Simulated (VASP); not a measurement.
# Be2ZnTe2Se (I4/mmm) in VASP: relaxation of cell and atoms with PBE

Aim: the relaxation of cell and atoms of Be2ZnTe2Se with PBE.

Program: VASP 6.6.1. These are calculated values, not measurements. Logs are shortened: lines on timing, memory, paths and dates and some standing lists are left out, and cuts for length are marked.

## (1) The cell of the first run

Symmetry: I4/mmm, No. 139, tetragonal system. Conventional cell: a = 4.345 Å, b = 4.345 Å, c = 12.022 Å, α = 90.00°, β = 90.00°, γ = 90.00°. Be (site symmetry -4m2) has 4 Te at 2.56 Å and 4 Be at 3.07 Å within 3.4 Å. Within 2.2 Å of Zn (site symmetry 4/mmm) lie 2 Te at 1.66 Å. Within 2.2 Å of Te (site symmetry 4mm) lie 1 Zn at 1.66 Å. Se (site symmetry 4/mmm) has 4 Zn at 3.07 Å and 8 Te at 3.49 Å and 8 Be at 3.71 Å within 4.0 Å.

The cell was generated, and may not be a known phase.

## (2) Relaxation of cell and atoms, PBE

INCAR reads:

```
SYSTEM = Be2ZnTe2Se
ALGO = Normal ; EDIFF = 1E-6
EDIFFG = -0.04 ; ENCUT = 600
GGA = PE ; IBRION = 2
ISIF = 3 ; ISMEAR = 0
LASPH = .True. ; LCHARG = .False.
LREAL = .False. ; LWAVE = .False.
NELM = 60 ; NSW = 90
PREC = Accurate ; SIGMA = 0.1
```

KPOINTS reads:

```
k-points
0
Gamma
  6 6 6
  0 0 0
```

POSCAR reads:

```
Be2ZnTe2Se
1.0
   -2.1723943400      2.1723943400      6.0109172500
    2.1723943400     -2.1723943400      6.0109172500
    2.1723943400      2.1723943400     -6.0109172500
Be Zn Te Se
2 1 2 1
Direct
    0.7500000000      0.2500000000      0.5000000000
    0.2500000000      0.7500000000      0.5000000000
    0.5000000000      0.5000000000      0.0000000000
    0.3621850000      0.3621850000      0.0000000000
    0.6378150000      0.6378150000      0.0000000000
    0.0000000000      0.0000000000      0.0000000000
```

Potentials or basis: VASP PAW PBE potentials, release 64 (Be, Zn, Te, Se).

Launch:

```bash
$ cat potpaw_PBE.64/Be/POTCAR potpaw_PBE.64/Zn/POTCAR potpaw_PBE.64/Te/POTCAR potpaw_PBE.64/Se/POTCAR > POTCAR
$ mpirun -np 1 vasp_std > vasp.out
```

OUTCAR:

```text
SYSTEM = Be2ZnTe2Se
   EDIFF = 1E-6
   EDIFFG = -0.04
   ENCUT = 600
   GGA = PE
   IBRION = 2
   ISIF = 3
   ISMEAR = 0
   LASPH = .True.
   LREAL = .False.
   NELM = 60
   NSW = 90
   PREC = Accurate

 ion  position               nearest neighbor table
   1  0.750  0.250  0.500-   4 2.56   5 2.56   4 2.56   5 2.56
   2  0.250  0.750  0.500-   4 2.56   5 2.56   4 2.56   5 2.56
   3  0.500  0.500  0.000-   4 1.66   5 1.66
   4  0.362  0.362  0.000-   3 1.66   2 2.56   1 2.56   2 2.56   1 2.56   5 3.31
   5  0.638  0.638  0.000-   3 1.66   1 2.56   2 2.56   1 2.56   2 2.56   4 3.31
   6  0.000  0.000  0.000-

 -----------------------------------------------------------------------------
|                                                                             |
|           W    W    AA    RRRRR   N    N  II  N    N   GGGG   !!!           |
|           W    W   A  A   R    R  NN   N  II  NN   N  G    G  !!!           |
|           W    W  A    A  R    R  N N  N  II  N N  N  G       !!!           |
|           W WW W  AAAAAA  RRRRR   N  N N  II  N  N N  G  GGG   !            |
|           WW  WW  A    A  R   R   N   NN  II  N   NN  G    G                |
|           W    W  A    A  R    R  N    N  II  N    N   GGGG   !!!           |
|                                                                             |
|     The distance between some ions is very small. Please check the          |
|     nearest-neighbor list in the OUTCAR file.                               |
|     I HOPE YOU KNOW WHAT YOU ARE DOING!                                     |
|                                                                             |
 -----------------------------------------------------------------------------

  LATTYP: Found a body centered tetragonal cell.
 ALAT       =     4.3447886800
 C/A-ratio  =     2.7669549397

  Lattice vectors:

 A1 = (  -2.1723943400,   2.1723943400,   6.0109172500)
 A2 = (   2.1723943400,  -2.1723943400,   6.0109172500)
 A3 = (   2.1723943400,   2.1723943400,  -6.0109172500)

Analysis of symmetry for initial positions (statically):
=====================================================================
 Subroutine PRICEL returns:
 Original cell was already a primitive cell.

 Routine SETGRP: Setting up the symmetry group for a
 body centered tetragonal supercell.

 Subroutine GETGRP returns: Found 16 space group operations
 (whereof 16 operations were pure point group operations)
 out of a pool of 16 trial point group operations.

The static configuration has the point symmetry D_4h.

Analysis of symmetry for dynamics (positions and initial velocities):
=====================================================================
 Subroutine PRICEL returns:
 Original cell was already a primitive cell.

 Routine SETGRP: Setting up the symmetry group for a
 body centered tetragonal supercell.

 Subroutine GETGRP returns: Found 16 space group operations
 (whereof 16 operations were pure point group operations)
 out of a pool of 16 trial point group operations.

The dynamic configuration has the point symmetry D_4h.

 Subroutine INISYM returns: Found 16 space group operations
 (whereof 16 operations are pure point group operations),
 and found     1 'primitive' translations

----------------------------------------------------------------------------------------

                                     Primitive cell

  volume of cell :     113.4692

  direct lattice vectors                    reciprocal lattice vectors
    -2.172394340  2.172394340  6.010917250     0.000000000  0.230160791  0.083181980
     2.172394340 -2.172394340  6.010917250     0.230160791  0.000000000  0.083181980
     2.172394340  2.172394340 -6.010917250     0.230160791  0.230160791  0.000000000

  length of vectors
     6.750534832  6.750534832  6.750534832     0.244730937  0.244730937  0.325496512

  position of ions in fractional coordinates (direct lattice)
     0.750000000  0.250000000  0.500000000
     0.250000000  0.750000000  0.500000000
     0.500000000  0.500000000  0.000000000
     0.362185000  0.362185000  0.000000000
     0.637815000  0.637815000  0.000000000
     0.000000000  0.000000000  0.000000000

  ion indices of the primitive-cell ions
   primitive index   ion index
                 1           1
                 2           2
                 3           3
                 4           4
                 5           5
                 6           6

----------------------------------------------------------------------------------------

 KPOINTS: k-points

Automatic generation of k-mesh.
 Grid dimensions read from file:
 generate k-points for:    6    6    6

 Generating k-lattice:

  Cartesian coordinates                     Fractional coordinates (reciprocal lattice)
     0.000000000  0.038360132  0.013863663     0.166666667  0.000000000 -0.000000000
     0.038360132  0.000000000  0.013863663     0.000000000  0.166666667 -0.000000000
     0.038360132  0.038360132  0.000000000     0.000000000  0.000000000  0.166666667

  Length of vectors
     0.040788490  0.040788490  0.054249419

  Shift w.r.t. Gamma in fractional coordinates (k-lattice)
     0.000000000  0.000000000  0.000000000

 Subroutine IBZKPT returns following result:
 ===========================================

 Found     30 irreducible k-points:

 Following reciprocal coordinates:
            Coordinates               Weight
  0.000000  0.000000  0.000000      1.000000
  0.166667 -0.000000  0.000000      8.000000
  0.333333 -0.000000  0.000000      8.000000
  0.500000 -0.000000  0.000000      4.000000
  0.166667  0.166667  0.000000      8.000000
  0.333333  0.166667  0.000000     16.000000
[... 16 lines left out ...]
 -0.333333 -0.333333  0.166667      8.000000
 -0.166667 -0.333333  0.166667      8.000000
 [... further k-points ...]
   k-points           NKPTS =     30   k-points in BZ     NKDIM =     30   number of bands    NBANDS=     21
   number of dos      NEDOS =    301   number of ions     NIONS =      6
   total plane-waves  NPLWV = 157464
   dimension x,y,z NGX =    54 NGY =   54 NGZ =   54
   dimension x,y,z NGXF=   108 NGYF=  108 NGZF=  108
   ions per type =               2   1   2   1
   NGX,Y,Z   is equivalent  to a cutoff of  13.30, 13.30, 13.30 a.u.
   NGXF,Y,Z  is equivalent  to a cutoff of  26.60, 26.60, 26.60 a.u.
 SYSTEM =  Be2ZnTe2Se
   PREC   = accura    normal or accurate (medium, high low for compatibility)
   ISTART =      0    job   : 0-new  1-cont  2-samecut
   ICHARG =      2    charge: 1-file 2-atom 10-const
   ISPIN  =      1    spin polarized calculation?
   LNONCOLLINEAR =      F non collinear calculations
   LSORBIT =      F    spin-orbit coupling
   LASPH  =      T    aspherical Exc in radial PAW
   ENCUT  =  600.0 eV  44.10 Ry    6.64 a.u.  13.48 13.48 13.48*2*pi/ulx,y,z
   NELM   =     60;   NELMIN=  2; NELMDL= -5     # of ELM steps
   EDIFF  = 0.1E-05   stopping-criterion for ELM
   LREAL  =      F    real-space projection
   EDIFFG = -.4E-01   stopping-criterion for IOM
   NSW    =     90    number of steps for IOM
   IBRION =      2    ionic relax: 0-MD 1-quasi-New 2-CG
   NFREE  =      1    steps in history (QN), initial steepest desc. (CG)
   ISIF   =      3    stress and relaxation
   ISYM   =      2    0-nonsym 1-usesym 2-fastsym
   POTIM  = 0.5000    time-step for ionic-motion
   TEBEG  =    0.0;   TEEND  =   0.0 temperature during run
   PSTRESS=    0.0 pullay stress
   NELECT =      34.0000    total number of electrons
   NUPDOWN=      -1.0000    fix difference up-down
   EMIN   =  10.00;   EMAX   =-10.00  energy-range for DOS
   EFERMI =   0.00;   METHOD = LEGACY
   ISMEAR =     0;   SIGMA  =   0.10  broadening in eV -4-tet -1-fermi 0-gaus
   EFERMI_NEDOS =   21; number of points for ismear=-14 and -15
   IALGO  =     38    algorithm
   IMIX   =      4    mixing-type and parameters
     AMIX     =   0.40;   BMIX     =  1.00
     AMIX_MAG =   1.60;   BMIX_MAG =  1.00
  volume/ion in A,a.u.               =      18.91       127.62
  Fermi-wavevector in a.u.,A,eV,Ry     =   1.095490  2.070176 16.328331  1.200099
  Thomas-Fermi vector in A             =   2.231815
   LORBIT       =      0    0 simple, 1 ext, 2 COOP (PROOUT), +10 PAW based schemes
   GGA     = PE    functional components
   LHFCALC =     F    Hartree Fock is set to
   AEXX    =    0.0000 exact exchange contribution
   IVDW    =     0    specifies the selected vdW correction
   LEPSILON=     F    determine dielectric tensor
   LRPA    =     F    only Hartree local field effects (RPA)
 conjugate gradient relaxation of ions
 non-spin polarized calculation
 Gauss-broadening in eV      SIGMA  =   0.10
  energy-cutoff  :      600.00
  volume of cell :      113.47
 maximum number of plane-waves:      3832
 NGX is ok and might be reduce to    54

--------------------------------------- Ionic step        1  -------------------------------------------

 number of electron      34.0000004 magnetization

 Free energy of the ion-electron system (eV)
  ---------------------------------------------------
  ext. energy  EPLUGINS =         0.00000000
  ---------------------------------------------------
  free energy    TOTEN  =         5.18443664 eV

  energy without entropy =        5.18804054  energy(sigma->0) =        5.18623859

 E-fermi :   6.3157     XC(G=0):  -9.9752

 val. band max:        6.2678763241   @ k =  -0.1667  -0.1667   0.1667
 cond. band min:       6.3277651713   @ k =  -0.1667   0.1667   0.0000
 fundamental gap:      0.0598888472
 Fermi energy:         6.3157435577

 k-point     1 :       0.0000    0.0000    0.0000
  band No.  band energies     occupation
      1     -10.7135      2.00000
      2      -7.4044      2.00000
      3      -7.4044      2.00000
      4      -6.6886      2.00000
      5      -6.2343      2.00000
      6      -5.2669      2.00000
[... 1265 lines left out ...]
  FREE ENERGIE OF THE ION-ELECTRON SYSTEM (eV)
  ---------------------------------------------------
  free  energy   TOTEN  =       -16.7999051565 eV

  energy  without entropy=      -16.7742954881  energy(sigma->0) =      -16.78710032

[... ionic steps 4 to 17 ...]

--------------------------------------- Ionic step       18  -------------------------------------------

 number of electron      33.9999990 magnetization

------------------------ aborting loop because EDIFF is reached ----------------------------------------

  FORCE on cell =-STRESS in cart. coord.  units (eV):
  Direction    XX          YY          ZZ          XY          YZ          ZX
  --------------------------------------------------------------------------------------
  -------------------------------------------------------------------------------------
  Total       -0.5525614     -0.5525614     -0.3385784      0.0000000      0.0000000      0.0000000
  in kB       -5.7929210     -5.7929210     -3.5495750      0.0000000      0.0000000      0.0000000
  external PRESSURE =      -5.0451390 kB  Pullay stress =       0.0000000 kB
[... 65 lines left out ...]
  energy  without entropy=      -19.3128972152  energy(sigma->0) =      -19.32149056

--------------------------------------- Ionic step       20  -------------------------------------------

 number of electron      33.9999981 magnetization

 Free energy of the ion-electron system (eV)
  ---------------------------------------------------
  ext. energy  EPLUGINS =         0.00000000
  ---------------------------------------------------
  free energy    TOTEN  =       -19.33230759 eV

  energy without entropy =      -19.31489385  energy(sigma->0) =      -19.32360072

 E-fermi :   3.1838     XC(G=0):  -8.5367

 val. band max:        3.1803747919   @ k =   0.1667  -0.0000   0.0000
 cond. band min:       3.4577872152   @ k =  -0.1667   0.3333   0.1667
 fundamental gap:      0.2774124232
 Fermi energy:         3.1837571562

 k-point     1 :       0.0000    0.0000    0.0000
  band No.  band energies     occupation
      1      -9.5681      2.00000
      2      -9.3706      2.00000
      3      -8.3149      2.00000
      4      -3.4407      2.00000
      5      -3.3816      2.00000
      6      -3.3517      2.00000
[... 600 lines left out ...]
  FREE ENERGIE OF THE ION-ELECTRON SYSTEM (eV)
  ---------------------------------------------------
  free  energy   TOTEN  =       -19.3323075920 eV

  energy  without entropy=      -19.3148938465  energy(sigma->0) =      -19.32360072

 reached required accuracy - stopping structural energy minimisation
```

It took 20 min on 1 thread of Intel Xeon 6975P-C (Granite Rapids), shared host; peak memory 0.53 GiB.

Results:

```
Free energy                           : -19.3323 eV
Relaxed volume                        : 25.22 Å³/atom
Relaxed cell                          : a = 11.082 Å, b = 11.082 Å, c = 11.082 Å, α = 160.52°, β = 160.52°, γ = 27.69°
Space group after relaxing (to 0.1 Å) : I4/mmm (No. 139)
Energy gained by relaxing             : 4086.1 meV/atom
Ionic steps                           : 20
Pressure after relaxing               : 0.0 GPa
Largest force after relaxing          : 0.005 eV/Å
Band gap on the k mesh                : zero (bands 17 and 18 overlap by 0.72 eV)
```

Forces on the atoms (eV/Å):
```
Be   0.000  0.000  0.000
Be   0.000  0.000  0.000
Zn   0.000  0.000  0.000
Te   0.000  0.000 -0.005
Te   0.000  0.000  0.005
Se   0.000  0.000  0.000
```

Stress tensor (GPa, compression positive):
```
0.00 0.00 0.00
0.00 0.00 0.00
0.00 0.00 0.08
```

Step by step:
```csv
step,energy change (eV),largest force (eV/Å),pressure (GPa),volume (Å³)
1,0.0000,45.1528,69.41,113.47
2,-19.8030,2.6007,-12.33,245.04
3,-21.9843,0.5917,-8.56,230.52
4,-22.3087,0.3279,-6.68,224.78
5,-22.3480,1.1085,-4.91,219.72
6,-22.3027,1.4092,-4.15,217.64
7,-23.0426,2.4513,-0.95,190.12
8,-23.2493,3.4701,3.12,170.25
9,-23.6881,3.0392,3.06,164.26
10,-24.3468,0.9348,3.47,146.96
11,-24.4656,0.4163,0.71,153.22
12,-24.4796,0.1279,-0.74,157.20
13,-24.4802,0.1737,-0.55,156.54
14,-24.4919,0.2203,-0.36,155.88
15,-24.5014,0.3554,0.10,153.85
16,-24.5025,0.3244,-0.02,154.34
17,-24.5101,0.1836,-0.19,153.84
18,-24.5141,0.0944,-0.50,152.82
19,-24.5145,0.0317,-0.42,153.06
20,-24.5167,0.0047,0.02,151.30
```

Final structure:
```xyz
6
Lattice="-1.8749 1.8749 10.7601 1.8749 -1.8749 10.7601 1.8749 1.8749 -10.7601" Properties=species:S:1:pos:R:3 pbc="T T T"
Be    0.0000    1.8749    5.3800
Be    1.8749    0.0000    5.3800
Zn    0.0000    0.0000   10.7601
Te    0.0000    0.0000    3.7963
Te    0.0000    0.0000   17.7238
Se    0.0000    0.0000    0.0000
```

Caveat: the volume moved by over 15 % at a fixed basis, so the end points are rough; semilocal functionals underestimate gaps, and a narrow one can read as zero; spin-orbit coupling is left out, which moves the levels of the heavy elements.

The gap in the log of VASP goes by the Fermi energy; the results here count the filled bands.